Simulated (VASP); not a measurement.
# Ru (Pm-3m) in VASP: notebook, part 2 of 3

VASP 6.6.1.

### Step 3. Electric field gradients, PBE (volume scaled by 0.95)

INCAR

```
PREC     = Accurate       # precision mode
ENCUT    = 400            # plane-wave cutoff, eV
EDIFF    = 1E-8           # SCF threshold, eV
ISMEAR   = -1             # smearing method
SIGMA    = 0.08           # smearing width, eV
LREAL    = False          # projectors in reciprocal space
LASPH    = True           # aspherical terms in the spheres
NELM     = 120            # most SCF steps
ALGO     = Normal         # electronic algorithm
ISIF     = 2              # what is computed and relaxed
LWAVE    = False          # write WAVECAR
LCHARG   = False          # write CHGCAR
GGA      = PE             # functional
LEFG     = True         
NBANDS   = 13             # bands
GGA_COMPAT= False
```

KPOINTS

```
regular mesh
0
Gamma
  13 13 13
```

POSCAR

```
Ru
1.0
    2.4689673597      0.0000000000      0.0000000000
    0.0000000000      2.4689673597      0.0000000000
    0.0000000000      0.0000000000      2.4689673597
Ru
1
Direct
    0.0000000000      0.0000000000      0.0000000000
```

Potentials or basis: VASP PAW PBE potentials, release 64 (Ru_pv).

Run with:

```bash
$ cat potpaw_PBE.64/Ru_pv/POTCAR > POTCAR
$ mpirun -np 1 vasp_std > vasp.out
```

OUTCAR:

```text
PREC = Accurate
   ENCUT = 400
   EDIFF = 1E-8
   ISMEAR = -1
   LREAL = False
   LASPH = True
   NELM = 120
   ISIF = 2
   GGA = PE

 ion  position               nearest neighbor table
   1  0.000  0.000  0.000-

  LATTYP: Found a simple cubic cell.
 ALAT       =     2.4689673597

  Lattice vectors:

 A1 = (   2.4689673597,   0.0000000000,   0.0000000000)
 A2 = (   0.0000000000,   2.4689673597,   0.0000000000)
 A3 = (   0.0000000000,   0.0000000000,   2.4689673597)

Analysis of symmetry for initial positions (statically):
=====================================================================
 Subroutine PRICEL returns:
 Original cell was already a primitive cell.

 Routine SETGRP: Setting up the symmetry group for a
 simple cubic supercell.

[... 563 lines left out ...]
  in kB      121.0616829    121.0616829    121.0616829     -0.0000000     -0.0000000     -0.0000000
  external PRESSURE =     121.0616829 kB  Pullay stress =       0.0000000 kB

 VOLUME and BASIS-vectors are now :
 -----------------------------------------------------------------------------
  energy-cutoff  :      400.00
  volume of cell :       15.05
      direct lattice vectors                 reciprocal lattice vectors
     2.468967360  0.000000000  0.000000000     0.405027631  0.000000000  0.000000000
     0.000000000  2.468967360  0.000000000     0.000000000  0.405027631  0.000000000
     0.000000000  0.000000000  2.468967360     0.000000000  0.000000000  0.405027631

 POSITION                                       TOTAL-FORCE (eV/Angst)
 -----------------------------------------------------------------------------------
      0.00000      0.00000      0.00000         0.000000      0.000000      0.000000
 -----------------------------------------------------------------------------------
    total drift:                               -0.000000     -0.000000      0.000000

  FREE ENERGIE OF THE ION-ELECTRON SYSTEM (eV)
  ---------------------------------------------------
  free  energy   TOTEN  =        -8.0815043675 eV

  energy  without entropy=       -8.0549325535  energy(sigma->0) =       -8.06821846

 Electric field gradients (V/A^2)
---------------------------------------------------------------------
 ion       V_xx      V_yy      V_zz      V_xy      V_xz      V_yz
---------------------------------------------------------------------
   1       0.000     0.000    -0.000    -0.000     0.000     0.000
---------------------------------------------------------------------

 Electric field gradients after diagonalization (V/A^2)
 (convention: |V_zz| > |V_xx| > |V_yy|)
----------------------------------------------------------------------
 ion       V_xx      V_yy      V_zz     asymmetry (V_yy - V_xx)/ V_zz
----------------------------------------------------------------------
   1       0.000    -0.000     0.000      -0.465
----------------------------------------------------------------------

           NMR quadrupolar parameters

 Cq : quadrupolar parameter    Cq=e*Q*V_zz/h
 eta: asymmetry parameters     (V_yy - V_xx)/ V_zz
 Q  : nuclear electric quadrupole moment in mb (millibarn)
----------------------------------------------------------------------
 ion       Cq(MHz)       eta       Q (mb)
----------------------------------------------------------------------
   1       0.000      -0.465       1.000
----------------------------------------------------------------------
```

OSZICAR:

```text
N       E                     dE             d eps       ncg     rms          rms(c)
DAV:   1     0.886559088781E+02    0.88656E+02   -0.73775E+03  2229   0.929E+02
DAV:   2    -0.745293754220E+01   -0.96109E+02   -0.92337E+02  2429   0.284E+02
DAV:   3    -0.844612026471E+01   -0.99318E+00   -0.99051E+00  2484   0.322E+01
DAV:   4    -0.844929408386E+01   -0.31738E-02   -0.31738E-02  2399   0.195E+00
DAV:   5    -0.844931614943E+01   -0.22066E-04   -0.22066E-04  2489   0.145E-01    0.112E+01
DAV:   6    -0.810314496353E+01    0.34617E+00   -0.63200E-01  2214   0.971E+00    0.399E+00
DAV:   7    -0.808343159343E+01    0.19713E-01   -0.37064E-02  2339   0.218E+00    0.138E+00
DAV:   8    -0.808170927243E+01    0.17223E-02   -0.41217E-03  2269   0.806E-01    0.214E-01
DAV:   9    -0.808150961367E+01    0.19966E-03   -0.12571E-04  2339   0.147E-01    0.166E-02
DAV:  10    -0.808150428816E+01    0.53255E-05   -0.41296E-06  2414   0.240E-02    0.198E-03
DAV:  11    -0.808150439325E+01   -0.10508E-06   -0.18220E-07  2419   0.551E-03    0.397E-04
DAV:  12    -0.808150433631E+01    0.56935E-07   -0.57568E-09  1456   0.911E-04    0.725E-05
DAV:  13    -0.808150436770E+01   -0.31383E-07   -0.30366E-10  1167   0.216E-04    0.609E-05
DAV:  14    -0.808150436750E+01    0.19190E-09   -0.37287E-11  1132   0.833E-05
   1 F= -.80815044E+01 E0= -.80682185E+01  d E =-.265718E-01
```

stdout:

```text
POSCAR found type information on POSCAR Ru
 POSCAR found :  1 types and       1 ions
 scaLAPACK will be used
 LDA part: xc-table for (Slater+PW92), standard interpolation
 POSCAR, INCAR and KPOINTS ok, starting setup
 FFT: planning ... GRIDC
 FFT: planning ... GRID_SOFT
 FFT: planning ... GRID
 WAVECAR not read
 entering main loop
ion   1
```

Run time: 2.9 s. Hardware: 1 thread of Intel Xeon 6975P-C (Granite Rapids), shared host; peak memory 0.11 GiB.

Results:

| Item | Value |
| --- | --- |
| Free energy | -8.0815 eV |
| Pressure | 12.1 GPa |
| Band gap on the k mesh | zero (band 7 reaches 15.03 eV, above the bottom of band 8 at 10.31 eV) |

Caveat: without QUAD_EFG the Cq values of the log hold for a quadrupole moment of 1 mb, not for the nuclei.

### Step 4. Electric field gradients, PBE (volume scaled by 0.95)

INCAR

```
SYSTEM = Ru
PREC = Accurate
ENCUT = 400
EDIFF = 1E-8
ISMEAR = -1
SIGMA = 0.08
LREAL = .False.
LASPH = .True.
NELM = 120
ALGO = Normal
ISIF = 2
LWAVE = .False.
LCHARG = .False.
GGA = PE
LEFG = .True.
NBANDS = 13
GGA_COMPAT = .False.
```

KPOINTS

```
Automatic mesh
0
Gamma
  13 13 13
  0 0 0
```

POSCAR is that of step 3.

Potentials or basis: VASP PAW PBE potentials, release 64 (Ru_pv).

Run with:

```bash
$ cat potpaw_PBE.64/Ru_pv/POTCAR > POTCAR
$ mpirun -np 1 vasp_std > vasp.out
```

OUTCAR:

```text
SYSTEM = Ru
   PREC = Accurate
   ENCUT = 400
   EDIFF = 1E-8
   ISMEAR = -1
   LREAL = .False.
   LASPH = .True.
   NELM = 120
   ISIF = 2
   GGA = PE

 ion  position               nearest neighbor table
   1  0.000  0.000  0.000-

  LATTYP: Found a simple cubic cell.
 ALAT       =     2.4689673597

  Lattice vectors:

 A1 = (   2.4689673597,   0.0000000000,   0.0000000000)
 A2 = (   0.0000000000,   2.4689673597,   0.0000000000)
 A3 = (   0.0000000000,   0.0000000000,   2.4689673597)

Analysis of symmetry for initial positions (statically):
=====================================================================
 Subroutine PRICEL returns:
 Original cell was already a primitive cell.

 Routine SETGRP: Setting up the symmetry group for a
 simple cubic supercell.

 Subroutine GETGRP returns: Found 48 space group operations
 (whereof 48 operations were pure point group operations)
 out of a pool of 48 trial point group operations.

The static configuration has the point symmetry O_h .

Analysis of symmetry for dynamics (positions and initial velocities):
=====================================================================
 Subroutine PRICEL returns:
 Original cell was already a primitive cell.

 Routine SETGRP: Setting up the symmetry group for a
 simple cubic supercell.

 Subroutine GETGRP returns: Found 48 space group operations
 (whereof 48 operations were pure point group operations)
 out of a pool of 48 trial point group operations.

The dynamic configuration has the point symmetry O_h .

 Subroutine INISYM returns: Found 48 space group operations
[... 161 lines left out ...]
     11      28.3640      0.00000
     12      28.3640      0.00000
     13      28.3640      0.00000
[... 354 lines left out ...]
  band No.  band energies     occupation
      1     -32.0695      2.00000
      2     -31.8125      2.00000
      3     -30.9302      2.00000
      4       6.1078      2.00000
      5       7.0448      2.00000
      6      10.8927      1.99173
      7      10.8962      1.99137
      8      11.4784      0.27487
      9      13.6194      0.00000
     10      20.5550      0.00000
     11      22.2246      0.00000
     12      26.1702      0.00000
     13      29.9331      0.00000

 [... further k-points ...]

------------------------ aborting loop because EDIFF is reached ----------------------------------------

  FORCE on cell =-STRESS in cart. coord.  units (eV):
  Direction    XX          YY          ZZ          XY          YZ          ZX
  --------------------------------------------------------------------------------------
  -------------------------------------------------------------------------------------
  Total        1.1372139      1.1372139      1.1372139     -0.0000000     -0.0000000     -0.0000000
  in kB      121.0616829    121.0616829    121.0616829     -0.0000000     -0.0000000     -0.0000000
  external PRESSURE =     121.0616829 kB  Pullay stress =       0.0000000 kB

 VOLUME and BASIS-vectors are now :
 -----------------------------------------------------------------------------
  energy-cutoff  :      400.00
  volume of cell :       15.05
      direct lattice vectors                 reciprocal lattice vectors
     2.468967360  0.000000000  0.000000000     0.405027631  0.000000000  0.000000000
     0.000000000  2.468967360  0.000000000     0.000000000  0.405027631  0.000000000
     0.000000000  0.000000000  2.468967360     0.000000000  0.000000000  0.405027631

 POSITION                                       TOTAL-FORCE (eV/Angst)
 -----------------------------------------------------------------------------------
      0.00000      0.00000      0.00000         0.000000      0.000000      0.000000
 -----------------------------------------------------------------------------------
    total drift:                               -0.000000     -0.000000      0.000000

  FREE ENERGIE OF THE ION-ELECTRON SYSTEM (eV)
  ---------------------------------------------------
  free  energy   TOTEN  =        -8.0815043675 eV

  energy  without entropy=       -8.0549325535  energy(sigma->0) =       -8.06821846

 Electric field gradients (V/A^2)
---------------------------------------------------------------------
 ion       V_xx      V_yy      V_zz      V_xy      V_xz      V_yz
---------------------------------------------------------------------
   1       0.000     0.000    -0.000    -0.000     0.000     0.000
---------------------------------------------------------------------

 Electric field gradients after diagonalization (V/A^2)
 (convention: |V_zz| > |V_xx| > |V_yy|)
----------------------------------------------------------------------
 ion       V_xx      V_yy      V_zz     asymmetry (V_yy - V_xx)/ V_zz
----------------------------------------------------------------------
   1       0.000    -0.000     0.000      -0.465
----------------------------------------------------------------------

           NMR quadrupolar parameters

 Cq : quadrupolar parameter    Cq=e*Q*V_zz/h
 eta: asymmetry parameters     (V_yy - V_xx)/ V_zz
 Q  : nuclear electric quadrupole moment in mb (millibarn)
----------------------------------------------------------------------
 ion       Cq(MHz)       eta       Q (mb)
----------------------------------------------------------------------
   1       0.000      -0.465       1.000
----------------------------------------------------------------------
```

OSZICAR:

```text
N       E                     dE             d eps       ncg     rms          rms(c)
DAV:   1     0.886559088781E+02    0.88656E+02   -0.73775E+03  2229   0.929E+02
DAV:   2    -0.745293754220E+01   -0.96109E+02   -0.92337E+02  2429   0.284E+02
DAV:   3    -0.844612026471E+01   -0.99318E+00   -0.99051E+00  2484   0.322E+01
DAV:   4    -0.844929408386E+01   -0.31738E-02   -0.31738E-02  2399   0.195E+00
DAV:   5    -0.844931614943E+01   -0.22066E-04   -0.22066E-04  2489   0.145E-01    0.112E+01
DAV:   6    -0.810314496353E+01    0.34617E+00   -0.63200E-01  2214   0.971E+00    0.399E+00
DAV:   7    -0.808343159343E+01    0.19713E-01   -0.37064E-02  2339   0.218E+00    0.138E+00
DAV:   8    -0.808170927243E+01    0.17223E-02   -0.41217E-03  2269   0.806E-01    0.214E-01
DAV:   9    -0.808150961367E+01    0.19966E-03   -0.12571E-04  2339   0.147E-01    0.166E-02
DAV:  10    -0.808150428816E+01    0.53255E-05   -0.41296E-06  2414   0.240E-02    0.198E-03
DAV:  11    -0.808150439325E+01   -0.10508E-06   -0.18220E-07  2419   0.551E-03    0.397E-04
DAV:  12    -0.808150433631E+01    0.56935E-07   -0.57568E-09  1456   0.911E-04    0.725E-05
DAV:  13    -0.808150436770E+01   -0.31383E-07   -0.30366E-10  1167   0.216E-04    0.609E-05
DAV:  14    -0.808150436750E+01    0.19190E-09   -0.37287E-11  1132   0.833E-05
   1 F= -.80815044E+01 E0= -.80682185E+01  d E =-.265718E-01
```

stdout:

```text
POSCAR found type information on POSCAR Ru
 POSCAR found :  1 types and       1 ions
 scaLAPACK will be used
 LDA part: xc-table for (Slater+PW92), standard interpolation
 POSCAR, INCAR and KPOINTS ok, starting setup
 FFT: planning ... GRIDC
 FFT: planning ... GRID_SOFT
 FFT: planning ... GRID
 WAVECAR not read
 entering main loop
ion   1
```

Wall time 3 s (1 thread of Intel Xeon 6975P-C (Granite Rapids), shared host); peak memory 0.11 GiB.

What came out:

```yaml
Free_energy: -8.0815 eV
Pressure: 12.1 GPa
Band_gap_on_the_k_mesh: zero (band 7 reaches 15.03 eV, above the bottom of band 8 at 10.31 eV)
```

Levels at points of the mesh, in eV from the Fermi level:
```
           k point  band 4  band 5  band 6  band 7  band 8  band 9  band 10  band 11
(0.00, 0.00, 0.00)   -7.43   -5.70   -5.70    1.75    1.75    1.75    10.89    17.03
```

Caveat: without QUAD_EFG the Cq values of the log hold for a quadrupole moment of 1 mb, not for the nuclei.

### Step 5. Electric field gradients, PBE

INCAR

```
SYSTEM = Ru
  ALGO = Normal
  EDIFF = 1E-8
  ENCUT = 400
  GGA = PE
  GGA_COMPAT = .False.
  ISIF = 2
  ISMEAR = -1
  LASPH = .True.
  LCHARG = .False.
  LEFG = .True.
  LREAL = .False.
  LWAVE = .False.
  NBANDS = 13
  NELM = 120
  PREC = Accurate
  SIGMA = 0.08
```

KPOINTS

```
k-points
0
Gamma
  13 13 13
  0 0 0
```

POSCAR

```
Ru
1.0
    2.5115441295      0.0000000000      0.0000000000
    0.0000000000      2.5115441295      0.0000000000
    0.0000000000      0.0000000000      2.5115441295
Ru
1
Direct
    0.0000000000      0.0000000000      0.0000000000
```

Potentials or basis: VASP PAW PBE potentials, release 64 (Ru_pv).

Run with:

```bash
$ cat potpaw_PBE.64/Ru_pv/POTCAR > POTCAR
$ mpirun -np 1 vasp_std > vasp.out
```

OUTCAR:

```text
SYSTEM = Ru
   EDIFF = 1E-8
   ENCUT = 400
   GGA = PE
   ISIF = 2
   ISMEAR = -1
   LASPH = .True.
   LREAL = .False.
   NELM = 120
   PREC = Accurate

 ion  position               nearest neighbor table
   1  0.000  0.000  0.000-

  LATTYP: Found a simple cubic cell.
 ALAT       =     2.5115441295

  Lattice vectors:

 A1 = (   2.5115441295,   0.0000000000,   0.0000000000)
 A2 = (   0.0000000000,   2.5115441295,   0.0000000000)
 A3 = (   0.0000000000,   0.0000000000,   2.5115441295)

[... 587 lines left out ...]
    total drift:                               -0.000000     -0.000000      0.000000

  FREE ENERGIE OF THE ION-ELECTRON SYSTEM (eV)
  ---------------------------------------------------
  free  energy   TOTEN  =        -8.1126609062 eV

  energy  without entropy=       -8.0834755183  energy(sigma->0) =       -8.09806821

 Electric field gradients (V/A^2)
---------------------------------------------------------------------
 ion       V_xx      V_yy      V_zz      V_xy      V_xz      V_yz
---------------------------------------------------------------------
   1      -0.000     0.000    -0.000    -0.000     0.000     0.000
---------------------------------------------------------------------

 Electric field gradients after diagonalization (V/A^2)
 (convention: |V_zz| > |V_xx| > |V_yy|)
----------------------------------------------------------------------
 ion       V_xx      V_yy      V_zz     asymmetry (V_yy - V_xx)/ V_zz
----------------------------------------------------------------------
   1       0.000    -0.000    -0.000       0.118
----------------------------------------------------------------------

           NMR quadrupolar parameters

 Cq : quadrupolar parameter    Cq=e*Q*V_zz/h
 eta: asymmetry parameters     (V_yy - V_xx)/ V_zz
 Q  : nuclear electric quadrupole moment in mb (millibarn)
----------------------------------------------------------------------
 ion       Cq(MHz)       eta       Q (mb)
----------------------------------------------------------------------
   1      -0.000       0.118       1.000
----------------------------------------------------------------------
```

stdout:

```text
POSCAR found type information on POSCAR Ru
 POSCAR found :  1 types and       1 ions
 scaLAPACK will be used
 LDA part: xc-table for (Slater+PW92), standard interpolation
 POSCAR, INCAR and KPOINTS ok, starting setup
 FFT: planning ... GRIDC
 FFT: planning ... GRID_SOFT
 FFT: planning ... GRID
 WAVECAR not read
 entering main loop
ion   1
```

Run time: 2.9 s. Hardware: 1 thread of Intel Xeon 6975P-C (Granite Rapids), shared host; peak memory 0.12 GiB.

What came out:

```yaml
Free_energy: -8.1127 eV
Pressure: -0.7 GPa
Band_gap_on_the_k_mesh: zero (band 7 reaches 13.89 eV, above the bottom of band 8 at 9.55 eV)
```

Levels at points of the mesh, in eV from the Fermi level:
| k point | band 3 | band 4 | band 5 | band 6 | band 7 | band 8 | band 9 | band 10 | band 11 | band 12 |
| --- | --- | --- | --- | --- | --- | --- | --- | --- | --- | --- |
| (0.00, 0.00, 0.00) | -42.40 | -7.12 | -5.31 | -5.31 | 1.61 | 1.61 | 1.61 | 10.95 | 16.64 | 16.64 |

Caveat: without QUAD_EFG the Cq values of the log hold for a quadrupole moment of 1 mb, not for the nuclei.

(Part 2 of 3 ends here.)
